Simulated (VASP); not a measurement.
Wanted: the native input for a VASP 6.6.1 run.

* Task: single point
* Functional: PBEsol
* Potentials or basis: VASP PAW PBE potentials, release 64 (Ni)
* Cutoff: 520 eV
* k mesh: 13 × 13 × 13
* Occupations: fermi-dirac, width 0.05 eV
* Spin: no spin polarisation
* Dipole correction: no
* Further INCAR settings: ALGO = Normal; EDIFF = 1e-06; NBANDS = 11

The structure of Ni lies in POSCAR:

```
Ni
1.0
    0.0000000000      1.7375729330      1.7375729330
    1.7375729330      0.0000000000      1.7375729330
    1.7375729330      1.7375729330      0.0000000000
Ni
1
Direct
    0.0000000000      0.0000000000      0.0000000000
```

These files were run (other wordings do the same):

INCAR

```
  PREC = Accurate
  ENCUT = 520
  EDIFF = 1E-6
  ISMEAR = -1
  SIGMA = 0.05
  LREAL = F
  LASPH = T
  NELM = 80
  ALGO = Normal
  ISIF = 2
  LWAVE = F
  LCHARG = F
  GGA = PS
  NBANDS = 11
```

KPOINTS

```
regular mesh
0
Gamma
  13 13 13
```

Potentials or basis: VASP PAW PBE potentials, release 64 (Ni).

Run with:

```console
$ cat potpaw_PBE.64/Ni/POTCAR > POTCAR
$ mpirun -np 1 vasp_std > vasp.out
```

It gave:

* Pressure: -3.4 GPa
* Band gap on the k mesh: zero (band 5 reaches 9.69 eV, above the bottom of band 6 at 8.70 eV)

Caveat: the PAW data sets were made with another functional, which shifts forces and pressure a little; the run has no spin polarisation.

It took 6.6 s on 1 thread of Intel Xeon 6975P-C, on a shared host, peak memory 0.12 GiB.
